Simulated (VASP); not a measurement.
# PaTe: single point with PBE

Crystal: PaTe.

```
Pa Te
1.0
     3.79916    0.00000    0.00000
    -1.89958    3.29017    0.00000
     0.00000    0.00000    4.49328
Pa Te
1 1
Direct
  0.00000 0.00000 0.00000
  0.66667 0.33333 0.50000
```

```
Program             : VASP 6.6.1
Task                : single point
Functional          : PBE
Potentials or basis : VASP PAW PBE potentials, release 64 (Pa, Te)
Cutoff              : 520 eV
k mesh              : 6 × 6 × 6
Occupations         : gaussian, width 0.05 eV
Spin                : collinear spin
Starting moments    : [0.92, 0.0] μB
```

| Property | Result |
| --- | --- |
| Pressure | 0.1 GPa |
| Net moment | 0.95 μB per cell |
| Site moments | Pa +0.77; Te -0.02 μB |
| Valence electrons inside the program's atomic spheres | Pa 10.53; Te 3.49 |

Stress tensor (GPa, compression positive):
```
-0.07  0.00  0.00
 0.00 -0.07  0.00
 0.00  0.00  0.48
```

Levels at points of the mesh, in eV from the Fermi level:
Spin up:
| k point | band 8 | band 9 | band 10 | band 11 | band 12 | band 13 |
| --- | --- | --- | --- | --- | --- | --- |
| (0.00, 0.00, 0.00) | -1.72 | -1.72 | -0.44 | 0.22 | 0.22 | 0.46 |
| (0.50, 0.00, 0.00) | -1.93 | -1.81 | -0.08 | 0.19 | 0.25 | 0.64 |
| (0.00, 0.00, 0.50) | -1.71 | -0.39 | -0.15 | 0.60 | 0.60 | 0.73 |
| (0.50, 0.00, 0.50) | -2.93 | -0.17 | -0.13 | 0.22 | 0.27 | 0.63 |
Spin down:
```tsv
k point	band 6	band 7	band 8	band 9	band 10	band 11	band 12	band 13
(0.00, 0.00, 0.00)	-2.58	-2.28	-1.61	-1.61	-0.03	0.63	0.63	0.85
(0.50, 0.00, 0.00)	-5.69	-4.18	-1.85	-1.54	0.36	0.59	0.61	1.05
(0.00, 0.00, 0.50)	-6.06	-1.61	-1.61	0.02	0.29	0.90	0.90	1.00
(0.50, 0.00, 0.50)	-4.53	-4.16	-2.86	0.17	0.23	0.61	0.64	1.03
```

Wall time 44 s on 1 thread of AMD EPYC 9R45 96-Core Processor (Zen 5), with other jobs on the host, peak memory 0.21 GiB.

Caveat: spin-orbit coupling is left out, which moves the levels of the heavy elements.
